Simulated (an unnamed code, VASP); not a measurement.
## Two plane-wave programs on NaBe5H

```
Na Be H
1.0
     2.05778    1.18806    6.17265
    -2.05778    1.18806    6.17265
     0.00000   -2.37612    6.17265
Na Be H
1 5 1
Direct
  0.12517 0.12517 0.12517
  0.58004 0.58004 0.58004
  0.61738 0.11754 0.11754
  0.11754 0.11754 0.61738
  0.11754 0.61738 0.11754
  0.68380 0.68380 0.68380
  0.75920 0.75920 0.75920
```

Change from the starting cell: the structure that the rattled cell fell into.

Alike in both runs: functional PBE; k mesh 12 × 12 × 12; occupations gaussian, width 0.1 eV; no spin polarisation.

The unnamed code relaxed the structure, and its values are those at the end. VASP's run is a single point on that final structure, the one shown.

```csv
,VASP,unnamed code
version,VASP 6.6.1,unnamed code
potentials or method,"VASP PAW PBE potentials, release 64 (Na_pv, Be, H)","scalar-relativistic, plane waves, PAW"
plane-wave cutoff (eV),520,420
valence electrons in the cell,18,20
```

The unnamed code gave:

* gap on the k mesh at the Fermi level (eV): none
* pressure (GPa): 0.0
* rms of the force components (eV/Å): 0.002

Problem. Which values does VASP return?

Solution. gap on the k mesh at the Fermi level (eV): none; pressure (GPa): 0.0; rms of the force components (eV/Å): 0.005.

A gap of «none» marks a metal or a gap that the smearing closes. The functional is the same, so the differences come from potentials, cutoffs and numerics. VASP's potentials hold 18 valence electrons a cell and the unnamed code's 20, so a difference there can come from the potentials and not from the codes.

Cost of the runs:

- unnamed code: 199 s of wall time on 1 thread of an Arm Neoverse N1, started by `dft run input.yaml --threads 1 --pin off --max-ram 2048MiB --backend cpu --events-out ev --progress --plain --runs-dir out`.

Each time is that of a single run on a shared host, so it is rough. The unnamed code's time covers its whole relaxation, of 4 steps. The unnamed code was a development build.
